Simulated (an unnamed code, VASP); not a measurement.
## One calculation of LiCl, two programs

File INCAR:

```
PREC = Accurate
ENCUT = 600
EDIFF = 1E-6
ISMEAR = 0
SIGMA = 0.1
LREAL = F
LASPH = T
NELM = 80
ALGO = Normal
ISIF = 3
LWAVE = F
LCHARG = F
GGA = PE
IBRION = 2
NSW = 90
EDIFFG = -0.04
```

The input KPOINTS:

```
regular mesh
0
Gamma
  6 6 4
```

Contents of POSCAR:

```
LiCl
1.0
    2.4696170600     -1.8378214500      0.0000000000
    2.4696170600      1.8378214500      0.0000000000
   -1.8388397400      0.0000000000      5.2833547200
Li Cl
2 2
Direct
    0.4901093500      0.8223851100      0.6464666700
    0.8223851100      0.4901093500      0.1464666700
    0.1776148900      0.5098906500      0.8535333300
    0.5098906500      0.1776148900      0.3535333300
```

Input for the unnamed code:

```yaml
crystal:
  lattice:
    - [2.46961706, -1.83782145, 0.0]
    - [2.46961706, 1.83782145, 0.0]
    - [-1.83883974, 0.0, 5.28335472]
  atoms:
    - { symbol: Li, position: [0.49010935, 0.82238511, 0.64646667] }
    - { symbol: Li, position: [0.82238511, 0.49010935, 0.14646667] }
    - { symbol: Cl, position: [0.17761489, 0.50989065, 0.85353333] }
    - { symbol: Cl, position: [0.50989065, 0.17761489, 0.35353333] }
basis:
  ecutwfc: 420
kpoints:
  mp_grid: { grid: [6, 6, 4] }
hamiltonian:
  xc: pbe
scf:
  occupations: { method: gaussian, width: 0.1 }
  lower_state_search: "off"
output:
  forces: true
  stress: true
  eigenvalues: true
relax:
  adjacent_minimum: "off"
  f_tol: 0.04
  max_steps: 70
  cell: { stress_tol: 0.4 }
```

Alike in both runs: task relaxation of cell and atoms; functional PBE; k mesh 6 × 6 × 4; occupations gaussian, width 0.1 eV; no spin polarisation.

```csv
,VASP,unnamed code
version,VASP 6.6.1,unnamed code
potentials or method,"VASP PAW PBE potentials, release 64 (Li_sv, Cl), cutoff 600 eV","scalar-relativistic, plane waves, PAW"
valence electrons in the cell,20,20
```

VASP gave:

```
gap on the k mesh at the Fermi level, each at its own relaxed structure (eV) : 6.35
relaxed volume (Å³/atom)                                                     : 16.78
relaxed cell length with the largest relative difference (Å)                 : 3.591
```

What did the unnamed code give for the same quantities?

gap on the k mesh at the Fermi level, each at its own relaxed structure (eV): 6.26; relaxed volume (Å³/atom): 17.06; relaxed cell length with the largest relative difference (Å): 3.636.

Noted on VASP's run: the cutoff is short for stress, so the pressure is rough; the volume moved by over 15 %.

Cost of the runs:

- unnamed code: 38 s of wall time on 1 thread of an Arm Neoverse V1, started by `dft run input.yaml --threads 1 --pin off --max-ram 2560MiB --backend cpu --events-out ev --progress --plain --runs-dir out`.

Each time is that of a single run on a shared host, so it is rough. The unnamed code's time covers its whole relaxation, of 10 steps. The unnamed code was a development build. These times show the scale of the cost.
